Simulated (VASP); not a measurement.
# Si (a cell with a defect) in VASP: notebook

The runs below take Si (a cell with a defect) through single point, with PBE+D3(BJ).

Everything below comes from runs of VASP 6.6.1. Logs are shortened: lines on timing, memory, paths and dates and some standing lists are left out, and cuts for length are marked.

## Step 1: The cell of the first run

The cell holds a defect, 17 atoms: a = 7.679 Å, b = 7.679 Å, c = 7.679 Å, α = 60.00°, β = 60.00°, γ = 60.00°.

## Step 2: Single point, PBE+D3(BJ)

The input, INCAR:

```
PREC     = Accurate       # precision mode
ENCUT    = 400            # plane-wave cutoff, eV
EDIFF    = 1E-6           # SCF threshold, eV
ISMEAR   = 0              # smearing method
SIGMA    = 0.05           # smearing width, eV
LREAL    = False          # projectors in reciprocal space
LASPH    = True           # aspherical terms in the spheres
NELM     = 120            # most SCF steps
ALGO     = Normal         # electronic algorithm
ISIF     = 2              # what is computed and relaxed
LWAVE    = False          # write WAVECAR
LCHARG   = False          # write CHGCAR
GGA      = PE             # functional
IVDW     = 12             # dispersion correction
NBANDS   = 48             # bands
GGA_COMPAT= False
```

The input, KPOINTS:

```
regular mesh
0
Gamma
  2 2 2
```

The input, POSCAR:

```
Si
1.0
    0.0000000000      5.4300000000      5.4300000000
    5.4300000000      0.0000000000      5.4300000000
    5.4300000000      5.4300000000      0.0000000000
Si
17
Direct
   -0.0006895948     -0.0061853591     -0.0111330571
    0.0499786372      0.1518278085      0.1461697974
   -0.0016940147     -0.0055352670      0.5125326888
    0.1408702578      0.1181144567      0.6175842541
   -0.0014789134      0.5180380295     -0.0108503683
    0.1406917127      0.6225233886      0.1138410681
    0.0353719153      0.4895120626      0.4851544199
    0.1406944751      0.6231058932      0.6176974217
    0.4330843462      0.0233694291      0.0197377532
    0.6254916206      0.1074584715      0.1030717311
    0.5129745856     -0.0126112339      0.4976650092
    0.6245690608      0.1084806630      0.6598651934
    0.5128564457      0.5017209024     -0.0167262431
    0.6244787293      0.6630820442      0.1047407919
    0.5128395028      0.5019148250      0.4980175875
    0.6622182320      0.6139467772      0.6099250460
    0.6301432781      0.2907558011      0.2870036832
```

Potentials or basis: VASP PAW PBE potentials, release 64 (Si).

Command:

```bash
$ cat potpaw_PBE.64/Si/POTCAR > POTCAR
$ mpirun -np 1 vasp_std > vasp.out
```

OUTCAR:

```text
PREC = Accurate
   ENCUT = 400
   EDIFF = 1E-6
   ISMEAR = 0
   LREAL = False
   LASPH = True
   NELM = 120
   ISIF = 2
   GGA = PE
   IVDW = 12
 IVDW          = 12

 ion  position               nearest neighbor table
   1  0.999  0.994  0.989-   4 2.33   6 2.33   2 2.34  10 2.35
   2  0.050  0.152  0.146-   1 2.34   5 2.34   3 2.34   9 2.40  17 2.63
   3  0.998  0.994  0.513-   4 2.33   8 2.33   2 2.34  12 2.35
   4  0.141  0.118  0.618-   7 2.33   1 2.33   3 2.33  11 2.33
   5  0.999  0.518  0.989-   6 2.33   8 2.33   2 2.34  14 2.35
   6  0.141  0.623  0.114-   7 2.33   1 2.33   5 2.33  13 2.33
   7  0.035  0.490  0.485-   6 2.33   4 2.33   8 2.33  16 2.34
   8  0.141  0.623  0.618-   7 2.33   3 2.33   5 2.33  15 2.33
   9  0.433  0.023  0.020-  12 2.31  10 2.31  14 2.31   2 2.40
  10  0.625  0.107  0.103-   9 2.31   1 2.35  17 2.46  13 2.48  11 2.48
  11  0.513  0.987  0.498-   4 2.33  16 2.35  17 2.39  10 2.48  12 2.48
  12  0.625  0.108  0.660-   9 2.31   3 2.35  17 2.47  15 2.48  11 2.48
  13  0.513  0.502  0.983-   6 2.33  16 2.35  17 2.40  10 2.48  14 2.48
  14  0.624  0.663  0.105-   9 2.31   5 2.35  17 2.46  15 2.47  13 2.48
  15  0.513  0.502  0.498-   8 2.33  16 2.35  17 2.40  14 2.47  12 2.48
  16  0.662  0.614  0.610-   7 2.34  15 2.35  13 2.35  11 2.35
  17  0.630  0.291  0.287-  11 2.39  13 2.40  15 2.40  10 2.46  14 2.46  12 2.47   2 2.63

  LATTYP: Found a face centered cubic cell.
 ALAT       =    10.8600000000

  Lattice vectors:

 A1 = (   0.0000000000,   5.4300000000,   5.4300000000)
 A2 = (   5.4300000000,   0.0000000000,   5.4300000000)
 A3 = (   5.4300000000,   5.4300000000,   0.0000000000)

Analysis of symmetry for initial positions (statically):
=====================================================================
 Subroutine PRICEL returns:
 Original cell was already a primitive cell.

 Routine SETGRP: Setting up the symmetry group for a
 face centered cubic supercell.

 Subroutine GETGRP returns: Found  1 space group operations
 (whereof  1 operations were pure point group operations)
 out of a pool of 48 trial point group operations.

The static configuration has the point symmetry C_1 .

Analysis of symmetry for dynamics (positions and initial velocities):
=====================================================================
 Subroutine PRICEL returns:
 Original cell was already a primitive cell.

 Routine SETGRP: Setting up the symmetry group for a
 face centered cubic supercell.

 Subroutine GETGRP returns: Found  1 space group operations
 (whereof  1 operations were pure point group operations)
 out of a pool of 48 trial point group operations.

The dynamic configuration has the point symmetry C_1 .

 Subroutine INISYM returns: Found  1 space group operations
 (whereof  1 operations are pure point group operations),
 and found     1 'primitive' translations

----------------------------------------------------------------------------------------

                                     Primitive cell

  volume of cell :     320.2060

  direct lattice vectors                    reciprocal lattice vectors
     0.000000000  5.430000000  5.430000000    -0.092081031  0.092081031  0.092081031
     5.430000000  0.000000000  5.430000000     0.092081031 -0.092081031  0.092081031
     5.430000000  5.430000000  0.000000000     0.092081031  0.092081031 -0.092081031

  length of vectors
     7.679179644  7.679179644  7.679179644     0.159489025  0.159489025  0.159489025

  position of ions in fractional coordinates (direct lattice)
     0.999310405  0.993814641  0.988866943
     0.049978637  0.151827809  0.146169797
     0.998305985  0.994464733  0.512532689
     0.140870258  0.118114457  0.617584254
     0.998521087  0.518038029  0.989149632
     0.140691713  0.622523389  0.113841068
[... 9 lines left out ...]
     0.662218232  0.613946777  0.609925046
     0.630143278  0.290755801  0.287003683

  ion indices of the primitive-cell ions
   primitive index   ion index
                 1           1
                 2           2
                 3           3
                 4           4
                 5           5
                 6           6
[... 9 lines left out ...]
                16          16
                17          17

----------------------------------------------------------------------------------------

 KPOINTS: regular mesh

Automatic generation of k-mesh.
 Grid dimensions read from file:
 generate k-points for:    2    2    2

 Generating k-lattice:

  Cartesian coordinates                     Fractional coordinates (reciprocal lattice)
    -0.046040516  0.046040516  0.046040516     0.500000000  0.000000000  0.000000000
     0.046040516 -0.046040516  0.046040516     0.000000000  0.500000000  0.000000000
     0.046040516  0.046040516 -0.046040516     0.000000000  0.000000000  0.500000000

  Length of vectors
     0.079744512  0.079744512  0.079744512

  Shift w.r.t. Gamma in fractional coordinates (k-lattice)
     0.000000000  0.000000000  0.000000000

 Subroutine IBZKPT returns following result:
 ===========================================

 Found      8 irreducible k-points:

 Following reciprocal coordinates:
            Coordinates               Weight
  0.000000  0.000000  0.000000      1.000000
  0.500000  0.000000  0.000000      1.000000
  0.000000  0.500000  0.000000      1.000000
  0.000000  0.000000  0.500000      1.000000
  0.500000  0.500000  0.500000      1.000000
  0.500000  0.500000  0.000000      1.000000
  0.000000  0.500000  0.500000      1.000000
  0.500000  0.000000  0.500000      1.000000
   k-points           NKPTS =      8   k-points in BZ     NKDIM =      8   number of bands    NBANDS=     48
   number of dos      NEDOS =    301   number of ions     NIONS =     17
   total plane-waves  NPLWV = 125000
   dimension x,y,z NGX =    50 NGY =   50 NGZ =   50
   dimension x,y,z NGXF=   100 NGYF=  100 NGZF=  100
   ions per type =              17
   NGX,Y,Z   is equivalent  to a cutoff of  10.82, 10.82, 10.82 a.u.
   NGXF,Y,Z  is equivalent  to a cutoff of  21.65, 21.65, 21.65 a.u.
 SYSTEM =  unknown system
   PREC   = accura    normal or accurate (medium, high low for compatibility)
   ISTART =      0    job   : 0-new  1-cont  2-samecut
   ICHARG =      2    charge: 1-file 2-atom 10-const
   ISPIN  =      1    spin polarized calculation?
   LNONCOLLINEAR =      F non collinear calculations
   LSORBIT =      F    spin-orbit coupling
   LASPH  =      T    aspherical Exc in radial PAW
   ENCUT  =  400.0 eV  29.40 Ry    5.42 a.u.  12.52 12.52 12.52*2*pi/ulx,y,z
   NELM   =    120;   NELMIN=  2; NELMDL= -5     # of ELM steps
   EDIFF  = 0.1E-05   stopping-criterion for ELM
   LREAL  =      F    real-space projection
   EDIFFG = 0.1E-04   stopping-criterion for IOM
   NSW    =      0    number of steps for IOM
   IBRION =     -1    ionic relax: 0-MD 1-quasi-New 2-CG
   NFREE  =      0    steps in history (QN), initial steepest desc. (CG)
   ISIF   =      2    stress and relaxation
   ISYM   =      2    0-nonsym 1-usesym 2-fastsym
   POTIM  = 0.5000    time-step for ionic-motion
   TEBEG  =    0.0;   TEEND  =   0.0 temperature during run
   PSTRESS=    0.0 pullay stress
   NELECT =      68.0000    total number of electrons
   NUPDOWN=      -1.0000    fix difference up-down
   EMIN   =  10.00;   EMAX   =-10.00  energy-range for DOS
   EFERMI =   0.00;   METHOD = LEGACY
   ISMEAR =     0;   SIGMA  =   0.05  broadening in eV -4-tet -1-fermi 0-gaus
   EFERMI_NEDOS =   21; number of points for ismear=-14 and -15
   IALGO  =     38    algorithm
   IMIX   =      4    mixing-type and parameters
     AMIX     =   0.40;   BMIX     =  1.00
     AMIX_MAG =   1.60;   BMIX_MAG =  1.00
  volume/ion in A,a.u.               =      18.84       127.11
  Fermi-wavevector in a.u.,A,eV,Ry     =   0.976715  1.845724 12.979587  0.953973
  Thomas-Fermi vector in A             =   2.107356
   LORBIT       =      0    0 simple, 1 ext, 2 COOP (PROOUT), +10 PAW based schemes
   GGA     = PE    functional components
   LHFCALC =     F    Hartree Fock is set to
   AEXX    =    0.0000 exact exchange contribution
   IVDW    =    12    specifies the selected vdW correction
   LEPSILON=     F    determine dielectric tensor
   LRPA    =     F    only Hartree local field effects (RPA)
 non-spin polarized calculation
 Gauss-broadening in eV      SIGMA  =   0.05
  energy-cutoff  :      400.00
  volume of cell :      320.21
 maximum number of plane-waves:      5817
   NGX = 25   NGY = 25   NGZ = 25

 number of electron      68.0000000 magnetization

 Free energy of the ion-electron system (eV)
  ---------------------------------------------------
  ext. energy  EPLUGINS =         0.00000000
  ---------------------------------------------------
  free energy    TOTEN  =       -87.70348999 eV

  energy without entropy =      -87.68812586  energy(sigma->0) =      -87.69580792

 E-fermi :   6.7555     XC(G=0):  -9.6966

 val. band max:        6.7337104459   @ k =   0.0000   0.0000   0.0000
 cond. band min:       6.7577137219   @ k =   0.5000   0.0000   0.5000
 fundamental gap:      0.0240032759
 Fermi energy:         6.7554893728

 k-point     1 :       0.0000    0.0000    0.0000
  band No.  band energies     occupation
      1      -6.2290      2.00000
      2      -3.8558      2.00000
      3      -3.5982      2.00000
      4      -3.5940      2.00000
      5      -3.3994      2.00000
      6      -2.6973      2.00000
[... 38 lines left out ...]
     45       8.4784      0.00000
     46       8.8826      0.00000

 k-point     2 :       0.5000    0.0000    0.0000
  band No.  band energies     occupation
      1      -5.8311      2.00000
      2      -4.8665      2.00000
      3      -3.4375      2.00000
      4      -3.3661      2.00000
      5      -3.3610      2.00000
      6      -3.0136      2.00000
[... 38 lines left out ...]
     45       9.8279      0.00000
     46       9.9662      0.00000

 k-point     3 :       0.0000    0.5000    0.0000
  band No.  band energies     occupation
      1      -5.7635      2.00000
      2      -4.9865      2.00000
      3      -3.6002      2.00000
      4      -3.3954      2.00000
      5      -3.1973      2.00000
      6      -3.0065      2.00000
[... 38 lines left out ...]
     45       9.5646      0.00000
     46      10.0178      0.00000

 k-point     4 :       0.0000    0.0000    0.5000
  band No.  band energies     occupation
      1      -5.7633      2.00000
      2      -4.9868      2.00000
      3      -3.6001      2.00000
      4      -3.3955      2.00000
      5      -3.1984      2.00000
      6      -3.0064      2.00000
[... 38 lines left out ...]
     45       9.5616      0.00000
     46      10.0191      0.00000

 k-point     5 :       0.5000    0.5000    0.5000
  band No.  band energies     occupation
      1      -5.7623      2.00000
      2      -4.9894      2.00000
      3      -3.6003      2.00000
      4      -3.3925      2.00000
      5      -3.1999      2.00000
      6      -3.0036      2.00000
[... 38 lines left out ...]
     45       9.5645      0.00000
     46      10.0231      0.00000

 k-point     6 :       0.5000    0.5000    0.0000
  band No.  band energies     occupation
      1      -5.6329      2.00000
      2      -4.7013      2.00000
      3      -4.0434      2.00000
      4      -3.8485      2.00000
      5      -3.7937      2.00000
      6      -3.6306      2.00000
[... 38 lines left out ...]
     45      10.2816      0.00000
     46      10.4056      0.00000

 k-point     7 :       0.0000    0.5000    0.5000
  band No.  band energies     occupation
      1      -5.6313      2.00000
      2      -4.7063      2.00000
      3      -4.0439      2.00000
      4      -3.8465      2.00000
      5      -3.7942      2.00000
      6      -3.6276      2.00000
[... 38 lines left out ...]
     45      10.2734      0.00000
     46      10.4059      0.00000

 k-point     8 :       0.5000    0.0000    0.5000
  band No.  band energies     occupation
      1      -5.6323      2.00000
      2      -4.7031      2.00000
      3      -4.0437      2.00000
      4      -3.8483      2.00000
      5      -3.7930      2.00000
      6      -3.6297      2.00000
[... 38 lines left out ...]
     45      10.2782      0.00000
     46      10.4042      0.00000
 [bands above 46 left out]

------------------------ aborting loop because EDIFF is reached ----------------------------------------

 Edisp (eV)   -5.64625

 E8    (eV) :    -2.3357

  FORCE on cell =-STRESS in cart. coord.  units (eV):
  Direction    XX          YY          ZZ          XY          YZ          ZX
  --------------------------------------------------------------------------------------
  -------------------------------------------------------------------------------------
  Total       2.80803     2.81113     2.81300     0.96022    -0.94606     0.94656
  in kB      14.05022    14.06572    14.07507     4.80456    -4.73368     4.73618
  external pressure =       14.06 kB  Pullay stress =        0.00 kB

 VOLUME and BASIS-vectors are now :
 -----------------------------------------------------------------------------
  energy-cutoff  :      400.00
  volume of cell :      320.21
      direct lattice vectors                 reciprocal lattice vectors
     0.000000000  5.430000000  5.430000000    -0.092081031  0.092081031  0.092081031
     5.430000000  0.000000000  5.430000000     0.092081031 -0.092081031  0.092081031
     5.430000000  5.430000000  0.000000000     0.092081031  0.092081031 -0.092081031

 POSITION                                       TOTAL-FORCE (eV/Angst)
 -----------------------------------------------------------------------------------
     10.76596     10.79580     10.82267        -0.031470     -0.004438     -0.008442
      1.61813      1.06509      1.09581        -0.007814      0.032250      0.012147
      8.18300      8.20385     10.82075        -0.004522      0.040500      0.004549
      3.99484      4.11841      1.40629         0.016978     -0.007626     -0.004967
      8.18403     10.79305      8.23492         0.004657     -0.001942      0.031631
      3.99846      1.38211      4.14426         0.005156     -0.011461     -0.006585
[... 9 lines left out ...]
      6.64562      6.90774      6.92958        -0.000944     -0.002568      0.003696
      3.13723      4.98011      5.00048        -0.018917      0.035409      0.027793
 -----------------------------------------------------------------------------------
    total drift:                                0.000032      0.000096     -0.000033

  FREE ENERGIE OF THE ION-ELECTRON SYSTEM (eV)
  ---------------------------------------------------
  free  energy   TOTEN  =       -93.3497399671 eV

  energy  without entropy=      -93.3343758355  energy(sigma->0) =      -93.34205790
```

Run time: 98 s. Hardware: 1 thread of Intel Xeon (Emerald Rapids), shared host; peak memory 0.34 GiB.

Results:

| Quantity | Value |
| --- | --- |
| Free energy | -93.3497 eV |
| Pressure | 1.4 GPa |
| Largest force | 0.049 eV/Å |
| Band gap on the k mesh | zero (bands 34 and 35 overlap by 0.04 eV) |
| Dispersion energy per atom | -0.332 eV |

Forces in eV/Å, atoms in the order of the input:
```
Si  -0.031 -0.004 -0.008
Si  -0.008  0.032  0.012
Si  -0.005  0.041  0.005
Si   0.017 -0.008 -0.005
Si   0.005 -0.002  0.032
Si   0.005 -0.011 -0.007
Si   0.002  0.004  0.000
Si   0.009 -0.008 -0.020
Si  -0.011  0.021  0.010
Si  -0.014 -0.027 -0.021
Si   0.020 -0.014  0.010
Si   0.005 -0.017 -0.011
Si   0.022  0.008 -0.021
Si   0.015 -0.030  0.016
Si  -0.011 -0.017 -0.023
Si  -0.001 -0.003  0.004
Si  -0.019  0.035  0.028
```

Stress tensor (GPa, compression positive):
```
 1.41  0.48  0.47
 0.48  1.41 -0.47
 0.47 -0.47  1.41
```

Caveat: the k points lie up to 0.50 Å⁻¹ apart.

## Step 3: Single point, PBE+D3(BJ)

The input, INCAR:

```
PREC     = Accurate       # precision mode
ENCUT    = 400            # plane-wave cutoff, eV
EDIFF    = 1E-6           # SCF threshold, eV
ISMEAR   = 0              # smearing method
SIGMA    = 0.05           # smearing width, eV
LREAL    = F              # projectors in reciprocal space
LASPH    = T              # aspherical terms in the spheres
NELM     = 120            # most SCF steps
ALGO     = Normal         # electronic algorithm
ISIF     = 2              # what is computed and relaxed
LWAVE    = F              # write WAVECAR
LCHARG   = F              # write CHGCAR
GGA      = PE             # functional
IVDW     = 12             # dispersion correction
NBANDS   = 48             # bands
GGA_COMPAT= F
```

KPOINTS is that of step 2.

The input, POSCAR:

```
Si
1.0
    0.0000000000      5.4300000000      5.4300000000
    5.4300000000      0.0000000000      5.4300000000
    5.4300000000      5.4300000000      0.0000000000
Si
17
Direct
    0.0002117065     -0.0093937776      0.0074106497
    0.1636245294      0.1073734375      0.1212709127
    0.0164871672     -0.0062262830      0.4956339264
    0.1214128729      0.1206650840      0.6350851458
    0.0002316625      0.5014191639      0.0073866637
    0.1149852286      0.6161799842      0.1523037220
   -0.0091489018      0.4919784950      0.5248395651
    0.1214022331      0.6225105864      0.6350618882
    0.5222484634      0.0232922583     -0.0692212801
    0.6061753425      0.1075009842      0.1213565862
    0.4926818567     -0.0062285252      0.4957144105
    0.6491750119      0.1502085964      0.5500106980
    0.4894362102      0.5013680987      0.0075193003
    0.6061939187      0.6646140274      0.1213896921
    0.4926625587      0.5174459003      0.4957365215
    0.6195040520      0.6224613301      0.6351857807
    0.7875259875      0.2884768396      0.1351676170
```

Potentials or basis: VASP PAW PBE potentials, release 64 (Si).

Command:

```bash
$ cat potpaw_PBE.64/Si/POTCAR > POTCAR
$ mpirun -np 1 vasp_std > vasp.out
```

Run time: 1.7 min. Hardware: 1 thread of Intel Xeon 8481C, shared host; peak memory 0.34 GiB.

It converged, with:

| Item | Value |
| --- | --- |
| Free energy | -93.3535 eV |
| Pressure | 1.4 GPa |
| Largest force | 0.038 eV/Å |
| Band gap on the k mesh | zero (bands 34 and 35 overlap by 0.07 eV) |
| Dispersion energy per atom | -0.332 eV |

Forces on the atoms (eV/Å):
```
Si   0.011 -0.004  0.004
Si   0.003 -0.007 -0.003
Si   0.000 -0.002  0.000
Si  -0.002  0.000 -0.001
Si  -0.004 -0.003 -0.012
Si  -0.005 -0.004  0.004
Si   0.005  0.003 -0.006
Si   0.001  0.000  0.002
Si   0.021  0.025 -0.020
Si  -0.003  0.000  0.005
Si  -0.003 -0.001 -0.002
Si  -0.014 -0.011  0.015
Si  -0.004  0.009  0.004
Si  -0.006  0.000  0.002
Si   0.001  0.000  0.003
Si   0.000 -0.003  0.001
Si  -0.001 -0.002  0.002
```

Stress tensor (GPa, compression positive):
```
 1.42 -0.49  0.49
-0.49  1.42  0.49
 0.49  0.49  1.42
```

Levels at points of the mesh, in eV from the Fermi level:
| k point | band 32 | band 33 | band 34 | band 35 | band 36 | band 37 |
| --- | --- | --- | --- | --- | --- | --- |
| (0.00, 0.00, 0.00) | -0.71 | -0.71 | -0.50 | -0.06 | -0.06 | 0.25 |
| (0.50, 0.00, 0.00) | -1.36 | -0.88 | -0.17 | 0.19 | 0.70 | 0.92 |
| (0.00, 0.50, 0.00) | -1.36 | -0.88 | -0.17 | 0.19 | 0.70 | 0.92 |
| (0.00, 0.00, 0.50) | -1.31 | -1.31 | -0.26 | 0.37 | 0.37 | 1.19 |
| (0.50, 0.50, 0.50) | -1.36 | -0.88 | -0.17 | 0.19 | 0.70 | 0.92 |
| (0.50, 0.50, 0.00) | -1.72 | -0.79 | 0.01 | 0.38 | 1.29 | 1.46 |
| (0.00, 0.50, 0.50) | -1.72 | -0.79 | 0.01 | 0.38 | 1.29 | 1.46 |
| (0.50, 0.00, 0.50) | -1.72 | -0.78 | 0.01 | 0.38 | 1.29 | 1.46 |

Caveat: the k points lie up to 0.50 Å⁻¹ apart.

The gap in the log of VASP goes by the Fermi energy; the results here count the filled bands.